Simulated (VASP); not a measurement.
# Cd (I4/mmm) in VASP: notebook

Runs on Cd. Level: PBE. Tasks: single point.

Everything below comes from runs of VASP 6.6.1. Logs are shortened: lines on timing, memory, paths and dates and some standing lists are left out, and cuts for length are marked.

## Step 1: The cell of the first run

It takes space group I4/mmm (No. 139, tetragonal). Conventional cell: a = 3.502 Å, b = 3.502 Å, c = 3.637 Å, α = 90.00°, β = 90.00°, γ = 90.00°. Cd (site symmetry 4/mmm) has 14 Cd at 3.07 to 3.64 Å within 4.0 Å.

## Step 2: Single point, PBE (22.30 Å³/atom)

The input, INCAR:

```
SYSTEM = Cd
PREC     = Accurate       ! precision mode
ENCUT    = 520            ! plane-wave cutoff, eV
EDIFF    = 1E-6           ! SCF threshold, eV
ISMEAR   = 0              ! smearing method
SIGMA    = 0.15           ! smearing width, eV
LREAL    = .False.        ! projectors in reciprocal space
LASPH    = .True.         ! aspherical terms in the spheres
NELM     = 60             ! most SCF steps
ALGO     = Normal         ! electronic algorithm
ISIF     = 2              ! what is computed and relaxed
LWAVE    = .False.        ! write WAVECAR
LCHARG   = .False.        ! write CHGCAR
GGA      = PE             ! functional
NBANDS   = 12             ! bands
```

The input, KPOINTS:

```
Automatic mesh
0
Gamma
  18 18 18
  0 0 0
```

The input, POSCAR:

```
Cd
1.0
    0.0000000000      2.4761729214      1.8182537762
    2.4761729214      0.0000000000      1.8182537762
    2.4761729214      2.4761729214      0.0000000000
Cd
1
Direct
    0.0000000000      0.0000000000      0.0000000000
```

Potentials or basis: VASP PAW PBE potentials, release 64 (Cd).

Launch:

```
> cat potpaw_PBE.64/Cd/POTCAR > POTCAR
> mpirun -np 1 vasp_std > vasp.out
```

OUTCAR:

```text
SYSTEM = Cd
   PREC = Accurate
   ENCUT = 520
   EDIFF = 1E-6
   ISMEAR = 0
   LREAL = .False.
   LASPH = .True.
   NELM = 60
   ISIF = 2
   GGA = PE

 ion  position               nearest neighbor table
   1  0.000  0.000  0.000-

  LATTYP: Found a body centered tetragonal cell.
 ALAT       =     3.5018373282
 C/A-ratio  =     1.0384570189

  Lattice vectors:

 A1 = (   0.0000000000,  -2.4761729214,  -1.8182537762)
 A2 = (   0.0000000000,   2.4761729214,  -1.8182537762)
 A3 = (   2.4761729214,   0.0000000000,   1.8182537762)

Analysis of symmetry for initial positions (statically):
=====================================================================
 Subroutine PRICEL returns:
 Original cell was already a primitive cell.

 Routine SETGRP: Setting up the symmetry group for a
 body centered tetragonal supercell.

 Subroutine GETGRP returns: Found 16 space group operations
 (whereof 16 operations were pure point group operations)
 out of a pool of 16 trial point group operations.

The static configuration has the point symmetry D_4h.

Analysis of symmetry for dynamics (positions and initial velocities):
=====================================================================
 Subroutine PRICEL returns:
 Original cell was already a primitive cell.

 Routine SETGRP: Setting up the symmetry group for a
 body centered tetragonal supercell.

 Subroutine GETGRP returns: Found 16 space group operations
 (whereof 16 operations were pure point group operations)
 out of a pool of 16 trial point group operations.

The dynamic configuration has the point symmetry D_4h.

 Subroutine INISYM returns: Found 16 space group operations
 (whereof 16 operations are pure point group operations),
 and found     1 'primitive' translations

----------------------------------------------------------------------------------------

                                     Primitive cell

  volume of cell :      22.2970

  direct lattice vectors                    reciprocal lattice vectors
     0.000000000  2.476172921  1.818253776    -0.201924508  0.201924508  0.274989117
     2.476172921  0.000000000  1.818253776     0.201924508 -0.201924508  0.274989117
     2.476172921  2.476172921  0.000000000     0.201924508  0.201924508 -0.274989117

  length of vectors
     3.072048035  3.072048035  3.501837328     0.396441709  0.396441709  0.396441709

  position of ions in fractional coordinates (direct lattice)
     0.000000000  0.000000000  0.000000000

  ion indices of the primitive-cell ions
   primitive index   ion index
                 1           1

----------------------------------------------------------------------------------------

 KPOINTS: Automatic mesh

Automatic generation of k-mesh.
 Grid dimensions read from file:
 generate k-points for:   18   18   18

 Generating k-lattice:

  Cartesian coordinates                     Fractional coordinates (reciprocal lattice)
    -0.011218028  0.011218028  0.015277173     0.055555556  0.000000000  0.000000000
     0.011218028 -0.011218028  0.015277173     0.000000000  0.055555556  0.000000000
     0.011218028  0.011218028 -0.015277173     0.000000000  0.000000000  0.055555556

  Length of vectors
     0.022024539  0.022024539  0.022024539

  Shift w.r.t. Gamma in fractional coordinates (k-lattice)
     0.000000000  0.000000000  0.000000000

 Subroutine IBZKPT returns following result:
 ===========================================

 Found    480 irreducible k-points:

 Following reciprocal coordinates:
            Coordinates               Weight
  0.000000  0.000000  0.000000      1.000000
  0.055556 -0.000000  0.000000      8.000000
  0.111111 -0.000000  0.000000      8.000000
  0.166667  0.000000  0.000000      8.000000
  0.222222  0.000000  0.000000      8.000000
  0.277778  0.000000  0.000000      8.000000
[... 16 lines left out ...]
 -0.277778  0.055556  0.000000      8.000000
 -0.222222  0.055556  0.000000      8.000000
 [... further k-points ...]
   k-points           NKPTS =    480   k-points in BZ     NKDIM =    480   number of bands    NBANDS=     12
   number of dos      NEDOS =    301   number of ions     NIONS =      1
   total plane-waves  NPLWV =  16128
   dimension x,y,z NGX =    24 NGY =   24 NGZ =   28
   dimension x,y,z NGXF=    48 NGYF=   48 NGZF=   56
   ions per type =               1
   NGX,Y,Z   is equivalent  to a cutoff of  12.99, 12.99, 13.29 a.u.
   NGXF,Y,Z  is equivalent  to a cutoff of  25.98, 25.98, 26.59 a.u.
 SYSTEM =  Cd
   PREC   = accura    normal or accurate (medium, high low for compatibility)
   ISTART =      0    job   : 0-new  1-cont  2-samecut
   ICHARG =      2    charge: 1-file 2-atom 10-const
   ISPIN  =      1    spin polarized calculation?
   LNONCOLLINEAR =      F non collinear calculations
   LSORBIT =      F    spin-orbit coupling
   LASPH  =      T    aspherical Exc in radial PAW
   ENCUT  =  520.0 eV  38.22 Ry    6.18 a.u.   5.71  5.71  6.51*2*pi/ulx,y,z
[... 64 lines left out ...]
      7      17.8337      0.00000
      8      18.1854      0.00000
      9      18.1854      0.00000
     10      18.5347      0.00000
     11      19.2603      0.00000
     12      19.2603      0.00000

 k-point     2 :       0.0556   -0.0000    0.0000
  band No.  band energies     occupation
      1      -6.4886      2.00000
      2      -6.4864      2.00000
      3      -6.4052      2.00000
      4      -5.8982      2.00000
      5      -5.8537      2.00000
      6      -5.8176      2.00000
      7      16.9813      0.00000
      8      17.7961      0.00000
      9      17.9766      0.00000
     10      18.3515      0.00000
     11      18.8039      0.00000
     12      18.8228      0.00000

 k-point     3 :       0.1111   -0.0000    0.0000
  band No.  band energies     occupation
      1      -6.4979      2.00000
      2      -6.4887      2.00000
      3      -6.3391      2.00000
      4      -5.9212      2.00000
      5      -5.8277      2.00000
      6      -5.5915      2.00000
      7      14.9044      0.00000
      8      17.0199      0.00000
      9      17.2624      0.00000
     10      18.1446      0.00000
     11      18.3059      0.00000
     12      18.5606      0.00000

 k-point     4 :       0.1667    0.0000    0.0000
  band No.  band energies     occupation
      1      -6.5338      2.00000
      2      -6.5111      2.00000
      3      -6.2168      2.00000
      4      -5.9493      2.00000
      5      -5.8329      2.00000
      6      -5.1488      2.00000
      7      12.6908      0.00000
      8      16.0689      0.00000
      9      16.2098      0.00000
     10      17.6914      0.00000
     11      17.9224      0.00000
     12      19.0252      0.00000

 k-point     5 :       0.2222    0.0000    0.0000
  band No.  band energies     occupation
      1      -6.5815      2.00000
      2      -6.5646      2.00000
      3      -6.0579      2.00000
      4      -5.9654      2.00000
      5      -5.8355      2.00000
      6      -4.5249      2.00000
      7      10.5114      0.00000
      8      15.1460      0.00000
      9      15.1754      0.00000
     10      17.3299      0.00000
     11      17.6294      0.00000
     12      19.6807      0.00000
[... 228 lines left out ...]
      1      -6.7824      2.00000
      2      -6.6906      2.00000
      3      -5.9787      2.00000
      4      -5.8363      2.00000
      5      -5.5695      2.00000
      6      -1.4901      2.00000
      7       4.5755      0.00000
      8      12.4258      0.00000
      9      13.1459      0.00000
     10      17.0897      0.00000
     11      17.4669      0.00000
     12      20.3648      0.00000

 k-point    22 :      -0.3333    0.0556    0.0000
  band No.  band energies     occupation
      1      -6.7069      2.00000
      2      -6.6525      2.00000
      3      -5.9929      2.00000
      4      -5.8382      2.00000
      5      -5.7166      2.00000
      6      -2.6232      2.00000
      7       6.4288      0.00000
      8      13.0292      0.00000
      9      13.5881      0.00000
     10      17.2445      0.00000
     11      17.4600      0.00000
     12      19.6539      0.00000

 k-point    23 :      -0.2778    0.0556    0.0000
  band No.  band energies     occupation
      1      -6.6212      2.00000
      2      -6.6050      2.00000
      3      -5.9994      2.00000
      4      -5.8905      2.00000
      5      -5.8447      2.00000
      6      -3.5964      2.00000
      7       8.4095      0.00000
      8      13.8208      0.00000
      9      14.1926      0.00000
     10      17.4601      0.00000
     11      17.4724      0.00000
     12      19.0479      0.00000

 k-point    24 :      -0.2222    0.0556    0.0000
  band No.  band energies     occupation
      1      -6.5536      2.00000
      2      -6.5448      2.00000
      3      -6.0685      2.00000
      4      -5.9914      2.00000
      5      -5.8522      2.00000
      6      -4.3998      2.00000
      7      10.4993      0.00000
      8      14.7626      0.00000
      9      14.9479      0.00000
     10      17.4281      0.00000
     11      17.7677      0.00000
     12      18.6156      0.00000

 [... further k-points ...]

------------------------ aborting loop because EDIFF is reached ----------------------------------------

  FORCE on cell =-STRESS in cart. coord.  units (eV):
  Direction    XX          YY          ZZ          XY          YZ          ZX
  --------------------------------------------------------------------------------------
  -------------------------------------------------------------------------------------
  Total        0.2909978      0.2909978      0.3892892      0.0000000     -0.0000000      0.0000000
  in kB       20.9099891     20.9099891     27.9728356      0.0000000     -0.0000000      0.0000000
  external PRESSURE =      23.2642713 kB  Pullay stress =       0.0000000 kB

 VOLUME and BASIS-vectors are now :
 -----------------------------------------------------------------------------
  energy-cutoff  :      520.00
  volume of cell :       22.30
      direct lattice vectors                 reciprocal lattice vectors
     0.000000000  2.476172921  1.818253776    -0.201924508  0.201924508  0.274989117
     2.476172921  0.000000000  1.818253776     0.201924508 -0.201924508  0.274989117
     2.476172921  2.476172921  0.000000000     0.201924508  0.201924508 -0.274989117

 POSITION                                       TOTAL-FORCE (eV/Angst)
 -----------------------------------------------------------------------------------
      0.00000      0.00000      0.00000        -0.000000      0.000000      0.000000
 -----------------------------------------------------------------------------------
    total drift:                               -0.000000     -0.000000      0.000000

  FREE ENERGIE OF THE ION-ELECTRON SYSTEM (eV)
  ---------------------------------------------------
  free  energy   TOTEN  =        -0.6845609990 eV

  energy  without entropy=       -0.6794617954  energy(sigma->0) =       -0.68201140
```

Wall time 2.4 min (1 thread of AMD EPYC 7R13, shared host); peak memory 0.24 GiB.

What came out:

- Free energy: -0.6846 eV
- Pressure: 2.3 GPa
- Band gap on the k mesh: zero (bands 6 and 7 overlap by 4.00 eV)

Stress tensor (GPa, compression positive):
```
2.09 0.00 0.00
0.00 2.09 0.00
0.00 0.00 2.80
```

Levels at points of the mesh, in eV from the Fermi level:
| k point | band 2 | band 3 | band 4 | band 5 | band 6 | band 7 | band 8 | band 9 | band 10 | band 11 |
| --- | --- | --- | --- | --- | --- | --- | --- | --- | --- | --- |
| (0.00, 0.00, 0.00) | -9.27 | -9.20 | -8.72 | -8.67 | -8.60 | 15.05 | 15.40 | 15.40 | 15.75 | 16.48 |
| (0.50, 0.00, 0.00) | -9.54 | -8.71 | -8.60 | -8.21 | -2.14 | -1.07 | 9.50 | 10.19 | 13.74 | 14.38 |
| (0.50, 0.50, 0.00) | -9.73 | -8.33 | -8.30 | -8.30 | 2.80 | 3.71 | 3.71 | 5.49 | 7.83 | 8.22 |
| (0.50, 0.00, 0.50) | -9.62 | -8.61 | -8.58 | -8.20 | -1.97 | -0.75 | 8.82 | 9.49 | 13.12 | 13.64 |

## Step 3: Single point, PBE (22.30 Å³/atom)

The input, INCAR:

```
SYSTEM = Cd
PREC = Accurate ; ENCUT = 520
EDIFF = 1E-6 ; ISMEAR = 0
SIGMA = 0.15 ; LREAL = .FALSE.
LASPH = .TRUE. ; NELM = 100
ALGO = Normal ; ISIF = 2
LWAVE = .FALSE. ; LCHARG = .TRUE.
GGA = PE ; LELF = .TRUE.
LVHAR = .TRUE. ; NBANDS = 12
```

The input, KPOINTS:

```
Automatic mesh
0
G
  18 18 18
  0 0 0
```

The input, POSCAR:

```
Cd
1.0
    0.0000000000      2.5407760642      1.7269654908
    2.5407760642      0.0000000000      1.7269654908
    2.5407760642      2.5407760642      0.0000000000
Cd
1
Direct
    0.0000000000      0.0000000000      0.0000000000
```

Potentials or basis: VASP PAW PBE potentials, release 64 (Cd).

Launch:

```
> cat potpaw_PBE.64/Cd/POTCAR > POTCAR
> mpirun -np 1 vasp_std > vasp.out
```

It took 2.3 min on 1 thread of AMD EPYC 7R13, shared host; peak memory 0.24 GiB.

It converged, with:

* Free energy: -0.6858 eV
* Pressure: 2.3 GPa
* Band gap on the k mesh: zero (bands 6 and 7 overlap by 4.28 eV)

Stress tensor (GPa, compression positive):
```
2.71 0.00 0.00
0.00 2.71 0.00
0.00 0.00 1.48
```

Levels at points of the mesh, in eV from the Fermi level:
| k point | band 4 | band 5 | band 6 | band 7 | band 8 | band 9 |
| --- | --- | --- | --- | --- | --- | --- |
| (0.00, 0.00, 0.00) | -8.71 | -8.66 | -8.58 | 15.02 | 15.02 | 15.84 |
| (0.50, 0.00, 0.00) | -8.55 | -8.19 | -2.01 | -0.83 | 9.05 | 9.72 |
| (0.50, 0.50, 0.00) | -8.30 | -8.28 | 3.10 | 3.10 | 4.07 | 5.51 |
| (0.50, 0.00, 0.50) | -8.62 | -8.20 | -2.18 | -1.19 | 9.78 | 10.47 |

## Step 4: Single point, PBE (22.91 Å³/atom)

This run uses another cell than the first one, of 22.91 Å³/atom.

The input, INCAR:

```
ALGO = Normal ; EDIFF = 1E-7
ENCUT = 520 ; GGA = PE
ISIF = 2 ; ISMEAR = 0
LASPH = T ; LCHARG = F
LREAL = F ; LWAVE = F
NBANDS = 12 ; NELM = 100
PREC = Accurate ; SIGMA = 0.15
```

The input, KPOINTS:

```
k-points
0
Gamma
  18 18 18
```

The input, POSCAR:

```
Cd
1.0
    0.0000000000      2.4985745373      1.8347032828
    2.4985745373      0.0000000000      1.8347032828
    2.4985745373      2.4985745373      0.0000000000
Cd
1
Direct
    0.0000000000      0.0000000000      0.0000000000
```

Launch:

```
> cat potpaw_PBE.64/Cd/POTCAR > POTCAR
> mpirun -np 1 vasp_std > vasp.out
```

Run time: 2.2 min. Hardware: 1 thread of AMD EPYC 7R13, shared host; peak memory 0.25 GiB.

The run converged. Its results:

```
Free energy            : -0.6911 eV
Pressure               : 1.1 GPa
Band gap on the k mesh : zero (bands 6 and 7 overlap by 4.03 eV)
```

Stress tensor (GPa, compression positive):
```
0.86 0.00 0.00
0.00 0.86 0.00
0.00 0.00 1.57
```

Levels at points of the mesh, in eV from the Fermi level:
| k point | band 3 | band 4 | band 5 | band 6 | band 7 | band 8 | band 9 | band 10 |
| --- | --- | --- | --- | --- | --- | --- | --- | --- |
| (0.00, 0.00, 0.00) | -9.11 | -8.61 | -8.54 | -8.51 | 14.95 | 15.23 | 15.23 | 15.40 |
| (0.50, 0.00, 0.00) | -8.65 | -8.54 | -8.18 | -2.02 | -1.10 | 9.34 | 10.09 | 13.54 |
| (0.50, 0.50, 0.00) | -8.29 | -8.26 | -8.26 | 2.80 | 3.69 | 3.69 | 5.26 | 7.73 |
| (0.50, 0.00, 0.50) | -8.55 | -8.52 | -8.16 | -1.86 | -0.78 | 8.68 | 9.40 | 12.92 |

## Step 5: Single point, PBE (22.91 Å³/atom)

This run uses another cell than the first one, of 22.91 Å³/atom.

The input, INCAR:

```
PREC     = Accurate       # precision mode
ENCUT    = 520            # plane-wave cutoff, eV
EDIFF    = 1E-6           # SCF threshold, eV
ISMEAR   = 0              # smearing method
SIGMA    = 0.15           # smearing width, eV
LREAL    = False          # projectors in reciprocal space
LASPH    = True           # aspherical terms in the spheres
NELM     = 80             # most SCF steps
ALGO     = Normal         # electronic algorithm
ISIF     = 2              # what is computed and relaxed
LWAVE    = False          # write WAVECAR
LCHARG   = False          # write CHGCAR
GGA      = PE             # functional
NBANDS   = 12             # bands
```

The input, KPOINTS:

```
regular mesh
0
Gamma
  18 18 18
```

The input, POSCAR:

```
Cd
1.0
    0.0000000000      2.5637621364      1.7425891241
    2.5637621364      0.0000000000      1.7425891241
    2.5637621364      2.5637621364      0.0000000000
Cd
1
Direct
    0.0000000000      0.0000000000      0.0000000000
```

Launch:

```
> cat potpaw_PBE.64/Cd/POTCAR > POTCAR
> mpirun -np 1 vasp_std > vasp.out
```

Run time: 33 s. Hardware: 1 thread of Intel Xeon 6975P-C (Granite Rapids), shared host; peak memory 0.24 GiB.

It converged, with:

* Free energy: -0.6922 eV
* Pressure: 1.1 GPa
* Band gap on the k mesh: zero (bands 6 and 7 overlap by 4.30 eV)

Stress tensor (GPa, compression positive):
```
1.42 0.00 0.00
0.00 1.42 0.00
0.00 0.00 0.31
```

Levels at points of the mesh, in eV from the Fermi level:
```
           k point  band 2  band 3  band 4  band 5  band 6  band 7  band 8  band 9  band 10  band 11
(0.00, 0.00, 0.00)   -9.12   -9.12   -8.60   -8.52   -8.49   14.86   14.86   15.72    15.85    15.85
(0.50, 0.00, 0.00)   -9.47   -8.58   -8.49   -8.15   -1.89   -0.86    8.90    9.63    13.13    13.63
(0.50, 0.50, 0.00)   -9.58   -8.26   -8.26   -8.24    3.09    3.09    4.05    5.29     7.59     8.27
(0.50, 0.00, 0.50)   -9.38   -8.64   -8.56   -8.17   -2.06   -1.21    9.61   10.37    13.79    14.41
```

## Step 6: Single point, PBE (23.52 Å³/atom)

This run uses another cell than the first one, of 23.52 Å³/atom.

The input, INCAR:

```
SYSTEM = Cd
PREC = Accurate
ENCUT = 520
EDIFF = 1E-7
ISMEAR = 0
SIGMA = 0.15
LREAL = .False.
LASPH = .True.
NELM = 60
ALGO = Fast
ISIF = 2
LWAVE = .False.
LCHARG = .False.
GGA = PE
NBANDS = 12
```

The input, KPOINTS:

```
regular mesh
0
Gamma
  18 18 18
  0 0 0
```

The input, POSCAR:

```
Cd
1.0
    0.0000000000      2.5206068340      1.8508815982
    2.5206068340      0.0000000000      1.8508815982
    2.5206068340      2.5206068340      0.0000000000
Cd
1
Direct
    0.0000000000      0.0000000000      0.0000000000
```

Potentials or basis: VASP PAW PBE potentials, release 64 (Cd).

Launch:

```
> cat potpaw_PBE.64/Cd/POTCAR > POTCAR
> mpirun -np 1 vasp_std > vasp.out
```

It took 37 s on 1 thread of Intel Xeon 6975P-C (Granite Rapids), shared host; peak memory 0.24 GiB.

It converged, with:

```yaml
Free_energy: -0.6933 eV
Pressure: 0.1 GPa
Band_gap_on_the_k_mesh: zero (bands 6 and 7 overlap by 4.05 eV)
```

Stress tensor (GPa, compression positive):
```
-0.16  0.00  0.00
 0.00 -0.16  0.00
 0.00  0.00  0.53
```

Levels at points of the mesh, in eV from the Fermi level:
| k point | band 4 | band 5 | band 6 | band 7 | band 8 | band 9 |
| --- | --- | --- | --- | --- | --- | --- |
| (0.00, 0.00, 0.00) | -8.55 | -8.49 | -8.30 | 14.84 | 15.05 | 15.05 |
| (0.50, 0.00, 0.00) | -8.49 | -8.15 | -1.90 | -1.13 | 9.18 | 9.99 |
| (0.50, 0.50, 0.00) | -8.23 | -8.23 | 2.81 | 3.68 | 3.68 | 5.04 |
| (0.50, 0.00, 0.50) | -8.47 | -8.13 | -1.75 | -0.82 | 8.54 | 9.31 |

## Step 7: Summary

| cell | gap on the mesh (eV) | pressure (GPa) |
| --- | --- | --- |
| a = 3.072, b = 3.072, c = 3.502 Å, angles 55.3, 55.3, 69.5°, 1 atom | none | 2.3 |
| a = 3.072, b = 3.072, c = 3.593 Å, angles 54.2, 54.2, 71.6°, 1 atom | none | 2.3 |
| a = 3.100, b = 3.100, c = 3.534 Å, angles 55.3, 55.3, 69.5°, 1 atom | none | 1.1 |
| a = 3.100, b = 3.100, c = 3.626 Å, angles 54.2, 54.2, 71.6°, 1 atom | none | 1.1 |
| a = 3.127, b = 3.127, c = 3.565 Å, angles 55.3, 55.3, 69.5°, 1 atom | none | 0.1 |

Alike in all rows: task single point; level PBE; potentials or basis VASP PAW PBE potentials, release 64 (Cd); no spin polarisation; k mesh 18 × 18 × 18; cutoff (eV) 520; smearing gaussian 0.15 eV.

Total energies depend on the potentials used, so only differences within one code and one set of settings carry meaning.
